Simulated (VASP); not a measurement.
# Si3N in VASP: single point with PBE+D3(BJ)

Aim: the single point of Si3N with PBE+D3(BJ).

Everything below comes from runs of VASP 6.6.1. Logs are shortened: lines on timing, memory, paths and dates and some standing lists are left out, and cuts for length are marked.

**1. The cell of the first run**

The cell holds a slab with vacuum, 8 atoms: a = 3.816 Å, b = 3.816 Å, c = 25.791 Å, α = 90.00°, β = 90.00°, γ = 120.00°.

**2. Single point, PBE+D3(BJ)**

Input file INCAR:

```
SYSTEM = Si3N
PREC     = Accurate       ! precision mode
ENCUT    = 520            ! plane-wave cutoff, eV
EDIFF    = 1E-6           ! SCF threshold, eV
ISMEAR   = 0              ! smearing method
SIGMA    = 0.05           ! smearing width, eV
LREAL    = .False.        ! projectors in reciprocal space
LASPH    = .True.         ! aspherical terms in the spheres
NELM     = 60             ! most SCF steps
ALGO     = Normal         ! electronic algorithm
ISIF     = 2              ! what is computed and relaxed
LWAVE    = .False.        ! write WAVECAR
LCHARG   = .False.        ! write CHGCAR
LDIPOL   = .True.       
IDIPOL   = 3            
DIPOL    = 0.5 0.5 0.367
GGA      = PE             ! functional
IVDW     = 12             ! dispersion correction
NBANDS   = 27             ! bands
```

Input file KPOINTS:

```
regular mesh
0
Gamma
  9 9 1
  0 0 0
```

Input file POSCAR:

```
Si3N
1.0
    3.8155170197      0.0000000000      0.0000000000
   -1.9077585099      3.3043346676      0.0000000000
    0.0000000000      0.0000000000     25.7913833664
Si N
6 2
Direct
    0.6666666667      0.3333333333      0.1550905565
    0.3333333333      0.6666666667      0.1859793801
    0.3333333333      0.6666666667      0.2774751471
    0.6666666667      0.3333333333      0.3070263804
    0.6666666667      0.3333333333      0.3997350368
    0.3333333333      0.6666666667      0.4261649408
    0.3333333333      1.0000000000      0.5696237056
    0.3333333333      1.0000000000      0.6122736087
```

Potentials or basis: VASP PAW PBE potentials, release 64 (Si, N).

Command:

```sh
> cat potpaw_PBE.64/Si/POTCAR potpaw_PBE.64/N/POTCAR > POTCAR
> mpirun -np 1 vasp_std > vasp.out
```

OUTCAR:

```text
SYSTEM = Si3N
   PREC = Accurate
   ENCUT = 520
   EDIFF = 1E-6
   ISMEAR = 0
   LREAL = .False.
   LASPH = .True.
   NELM = 60
   ISIF = 2
   GGA = PE
   IVDW = 12
 IVDW          = 12

 ion  position               nearest neighbor table
   1  0.667  0.333  0.155-   2 2.34   2 2.34   2 2.34
   2  0.333  0.667  0.186-   1 2.34   1 2.34   1 2.34   3 2.36
   3  0.333  0.667  0.277-   4 2.33   4 2.33   4 2.33   2 2.36
   4  0.667  0.333  0.307-   3 2.33   3 2.33   3 2.33   5 2.39
   5  0.667  0.333  0.400-   6 2.31   6 2.31   6 2.31   4 2.39
   6  0.333  0.667  0.426-   5 2.31   5 2.31   5 2.31
   7  0.333  0.000  0.570-   8 1.10
   8  0.333  0.000  0.612-   7 1.10

  LATTYP: Found a hexagonal cell.
 ALAT       =     3.8155170197
 C/A-ratio  =     6.7596038055

  Lattice vectors:

 A1 = (   3.8155170197,   0.0000000000,   0.0000000000)
 A2 = (  -1.9077585099,   3.3043346676,   0.0000000000)
 A3 = (   0.0000000000,   0.0000000000,  25.7913833664)

Analysis of symmetry for initial positions (statically):
=====================================================================
 Subroutine PRICEL returns:
 Original cell was already a primitive cell.

 Routine SETGRP: Setting up the symmetry group for a
 hexagonal supercell.

 Subroutine GETGRP returns: Found  1 space group operations
 (whereof  1 operations were pure point group operations)
 out of a pool of 24 trial point group operations.

The static configuration has the point symmetry C_1 .

Analysis of symmetry for dynamics (positions and initial velocities):
=====================================================================
 Subroutine PRICEL returns:
 Original cell was already a primitive cell.

 Routine SETGRP: Setting up the symmetry group for a
 hexagonal supercell.

 Subroutine GETGRP returns: Found  1 space group operations
 (whereof  1 operations were pure point group operations)
 out of a pool of 24 trial point group operations.

The dynamic configuration has the point symmetry C_1 .

 Subroutine INISYM returns: Found  1 space group operations
 (whereof  1 operations are pure point group operations),
 and found     1 'primitive' translations

----------------------------------------------------------------------------------------

                                     Primitive cell

  volume of cell :     325.1712

  direct lattice vectors                    reciprocal lattice vectors
     3.815517020  0.000000000  0.000000000     0.262087679  0.151316392  0.000000000
    -1.907758510  3.304334668  0.000000000     0.000000000  0.302632784  0.000000000
     0.000000000  0.000000000 25.791383366     0.000000000  0.000000000  0.038772639

  length of vectors
     3.815517020  3.815517020 25.791383366     0.302632784  0.302632784  0.038772639

  position of ions in fractional coordinates (direct lattice)
     0.666666667  0.333333333  0.155090556
     0.333333333  0.666666667  0.185979380
     0.333333333  0.666666667  0.277475147
     0.666666667  0.333333333  0.307026380
     0.666666667  0.333333333  0.399735037
     0.333333333  0.666666667  0.426164941
     0.333333333  0.000000000  0.569623706
     0.333333333  0.000000000  0.612273609

  ion indices of the primitive-cell ions
   primitive index   ion index
                 1           1
                 2           2
                 3           3
                 4           4
                 5           5
                 6           6
                 7           7
                 8           8

----------------------------------------------------------------------------------------

 KPOINTS: regular mesh

Automatic generation of k-mesh.
 Grid dimensions read from file:
 generate k-points for:    9    9    1

 Generating k-lattice:

  Cartesian coordinates                     Fractional coordinates (reciprocal lattice)
     0.029120853  0.016812932  0.000000000     0.111111111  0.000000000  0.000000000
     0.000000000  0.033625865  0.000000000     0.000000000  0.111111111  0.000000000
     0.000000000  0.000000000  0.038772639     0.000000000  0.000000000  1.000000000

  Length of vectors
     0.033625865  0.033625865  0.038772639

  Shift w.r.t. Gamma in fractional coordinates (k-lattice)
     0.000000000  0.000000000  0.000000000

 Subroutine IBZKPT returns following result:
 ===========================================

 Found     41 irreducible k-points:

 Following reciprocal coordinates:
            Coordinates               Weight
  0.000000  0.000000  0.000000      1.000000
  0.111111  0.000000  0.000000      2.000000
  0.000000  0.111111  0.000000      2.000000
 -0.111111  0.111111  0.000000      2.000000
  0.222222 -0.000000  0.000000      2.000000
  0.000000  0.222222  0.000000      2.000000
[... 16 lines left out ...]
  0.333333  0.111111  0.000000      2.000000
 -0.111111  0.444444  0.000000      2.000000
 [... further k-points ...]
   k-points           NKPTS =     41   k-points in BZ     NKDIM =     41   number of bands    NBANDS=     27
   number of dos      NEDOS =    301   number of ions     NIONS =      8
   total plane-waves  NPLWV = 150528
   dimension x,y,z NGX =    28 NGY =   28 NGZ =  192
   dimension x,y,z NGXF=    56 NGYF=   56 NGZF=  384
   ions per type =               6   2
   NGX,Y,Z   is equivalent  to a cutoff of  12.20, 12.20, 12.38 a.u.
   NGXF,Y,Z  is equivalent  to a cutoff of  24.40, 24.40, 24.75 a.u.
 SYSTEM =  Si3N
   PREC   = accura    normal or accurate (medium, high low for compatibility)
   ISTART =      0    job   : 0-new  1-cont  2-samecut
   ICHARG =      2    charge: 1-file 2-atom 10-const
   ISPIN  =      1    spin polarized calculation?
   LNONCOLLINEAR =      F non collinear calculations
   LSORBIT =      F    spin-orbit coupling
   LASPH  =      T    aspherical Exc in radial PAW
   ENCUT  =  520.0 eV  38.22 Ry    6.18 a.u.   7.09  7.09 47.95*2*pi/ulx,y,z
   NELM   =     60;   NELMIN=  2; NELMDL= -5     # of ELM steps
   EDIFF  = 0.1E-05   stopping-criterion for ELM
   LREAL  =      F    real-space projection
   EDIFFG = 0.1E-04   stopping-criterion for IOM
   NSW    =      0    number of steps for IOM
   IBRION =     -1    ionic relax: 0-MD 1-quasi-New 2-CG
   NFREE  =      0    steps in history (QN), initial steepest desc. (CG)
   ISIF   =      2    stress and relaxation
   ISYM   =      2    0-nonsym 1-usesym 2-fastsym
   POTIM  = 0.5000    time-step for ionic-motion
   TEBEG  =    0.0;   TEEND  =   0.0 temperature during run
   PSTRESS=    0.0 pullay stress
   NELECT =      34.0000    total number of electrons
   NUPDOWN=      -1.0000    fix difference up-down
   EMIN   =  10.00;   EMAX   =-10.00  energy-range for DOS
   EFERMI =   0.00;   METHOD = LEGACY
   ISMEAR =     0;   SIGMA  =   0.05  broadening in eV -4-tet -1-fermi 0-gaus
   EFERMI_NEDOS =   21; number of points for ismear=-14 and -15
   IALGO  =     38    algorithm
   IMIX   =      4    mixing-type and parameters
     AMIX     =   0.40;   BMIX     =  1.00
     AMIX_MAG =   1.60;   BMIX_MAG =  1.00
  volume/ion in A,a.u.               =      40.65       274.30
  Fermi-wavevector in a.u.,A,eV,Ry     =   0.771253  1.457458  8.093179  0.594832
  Thomas-Fermi vector in A             =   1.872632
   LORBIT       =      0    0 simple, 1 ext, 2 COOP (PROOUT), +10 PAW based schemes
   GGA     = PE    functional components
   LHFCALC =     F    Hartree Fock is set to
   AEXX    =    0.0000 exact exchange contribution
   IVDW    =    12    specifies the selected vdW correction
   LEPSILON=     F    determine dielectric tensor
   LRPA    =     F    only Hartree local field effects (RPA)
 non-spin polarized calculation
 Gauss-broadening in eV      SIGMA  =   0.05
  energy-cutoff  :      520.00
  volume of cell :      325.17
 maximum number of plane-waves:      8835
   NGX = 15   NGY = 15   NGZ = 95

 dipolmoment           0.000000      0.000000      0.057970 electrons x Angstroem

 number of electron      33.9999997 magnetization

 dipolmoment           0.000000      0.000000     -0.014820 electrons x Angstroem

 Free energy of the ion-electron system (eV)
  ---------------------------------------------------
  ext. energy  EPLUGINS =         0.00000000
  ---------------------------------------------------
  free energy    TOTEN  =       -46.70243078 eV

  energy without entropy =      -46.69955173  energy(sigma->0) =      -46.70099125

 E-fermi :  -0.2103     XC(G=0):  -4.9760

 val. band max:       -0.2321942256   @ k =   0.0000   0.0000   0.0000
 cond. band min:      -0.1219592090   @ k =  -0.1111   0.3333   0.0000
 fundamental gap:      0.1102350166
 Fermi energy:        -0.2103076837

 k-point     1 :       0.0000    0.0000    0.0000
  band No.  band energies     occupation
      1     -24.5122      2.00000
      2     -12.0651      2.00000
      3     -11.2533      2.00000
      4     -10.3176      2.00000
      5      -9.6435      2.00000
      6      -7.5047      2.00000
[... 19 lines left out ...]
     26       3.1345      0.00000
     27       3.1348      0.00000

 k-point     2 :       0.1111    0.0000    0.0000
  band No.  band energies     occupation
      1     -24.5079      2.00000
      2     -11.9199      2.00000
      3     -11.1080      2.00000
      4     -10.1701      2.00000
      5      -9.6257      2.00000
      6      -7.5803      2.00000
[... 19 lines left out ...]
     26       3.5684      0.00000
     27       3.6544      0.00000

 k-point     3 :       0.0000    0.1111    0.0000
  band No.  band energies     occupation
      1     -24.5079      2.00000
      2     -11.9199      2.00000
      3     -11.1080      2.00000
      4     -10.1701      2.00000
      5      -9.6257      2.00000
      6      -7.5800      2.00000
[... 594 lines left out ...]
      1     -24.4788      2.00000
      2     -10.3123      2.00000
      3      -9.5353      2.00000
      4      -9.4849      2.00000
      5      -8.5164      2.00000
      6      -7.9598      2.00000
[... 19 lines left out ...]
     26       4.2294      0.00000
     27       4.6419      0.00000

 k-point    24 :      -0.1111    0.4444    0.0000
  band No.  band energies     occupation
      1     -24.4788      2.00000
      2     -10.3123      2.00000
      3      -9.5297      2.00000
      4      -9.4901      2.00000
      5      -8.5168      2.00000
      6      -7.9596      2.00000
[... 19 lines left out ...]
     26       4.2352      0.00000
     27       4.6556      0.00000

 [... further k-points ...]

------------------------ aborting loop because EDIFF is reached ----------------------------------------

 vacuum level on the upper side and lower side of the slab       (xc-potential included)        -0.338        -0.114

 Edisp (eV)   -1.77289

 E8    (eV) :    -0.7372

  FORCE on cell =-STRESS in cart. coord.  units (eV):
  Direction    XX          YY          ZZ          XY          YZ          ZX
  --------------------------------------------------------------------------------------
  -------------------------------------------------------------------------------------
  Total       0.59825     0.60027     1.89350    -0.00878     0.01867    -0.02013
  in kB       2.94766     2.95765     9.32960    -0.04328     0.09197    -0.09919
  external pressure =        5.08 kB  Pullay stress =        0.00 kB

 VOLUME and BASIS-vectors are now :
 -----------------------------------------------------------------------------
  energy-cutoff  :      520.00
  volume of cell :      325.17
      direct lattice vectors                 reciprocal lattice vectors
     3.815517020  0.000000000  0.000000000     0.262087679  0.151316392  0.000000000
    -1.907758510  3.304334668  0.000000000     0.000000000  0.302632784  0.000000000
     0.000000000  0.000000000 25.791383366     0.000000000  0.000000000  0.038772639

 POSITION                                       TOTAL-FORCE (eV/Angst)
 -----------------------------------------------------------------------------------
      1.90776      1.10144      4.00000         0.001742      0.001513      0.497614
     -0.00000      2.20289      4.79667         0.001030      0.000414     -0.592773
     -0.00000      2.20289      7.15647        -0.003121      0.001871      0.118325
      1.90776      1.10144      7.91864        -0.001080     -0.003998     -0.002347
      1.90776      1.10144     10.30972        -0.001585     -0.002003      0.006904
     -0.00000      2.20289     10.99138         0.009277     -0.006886     -0.003249
      1.27184      0.00000     14.69138        -0.010953      0.016516     -2.164654
      1.27184      0.00000     15.79138         0.004690     -0.007428      2.140181
 -----------------------------------------------------------------------------------
    total drift:                               -0.000043     -0.000001      0.000325

  FREE ENERGIE OF THE ION-ELECTRON SYSTEM (eV)
  ---------------------------------------------------
  free  energy   TOTEN  =       -48.4753167834 eV

  energy  without entropy=      -48.4724377312  energy(sigma->0) =      -48.47387726

 vacuum level on the upper side and lower side of the slab         4.122         4.344
```

Run time: 17 min. Hardware: 1 thread of Intel Xeon 6975P-C (Granite Rapids), shared host; peak memory 0.56 GiB.

Results:

```
Free energy                : -48.4753 eV
Largest force              : 2.165 eV/Å
Band gap on the k mesh     : zero (bands 17 and 18 overlap by 0.08 eV)
Dispersion energy per atom : -0.222 eV
```

Forces in eV/Å, atoms in the order of the input:
```
Si   0.002  0.002  0.498
Si   0.001  0.000 -0.593
Si  -0.003  0.002  0.118
Si  -0.001 -0.004 -0.002
Si  -0.002 -0.002  0.007
Si   0.009 -0.007 -0.003
N   -0.011  0.017 -2.165
N    0.005 -0.007  2.140
```

Caveat: the standard files for N, O and F lose accuracy on very short bonds.

The gap in the log of VASP goes by the Fermi energy; the results here count the filled bands.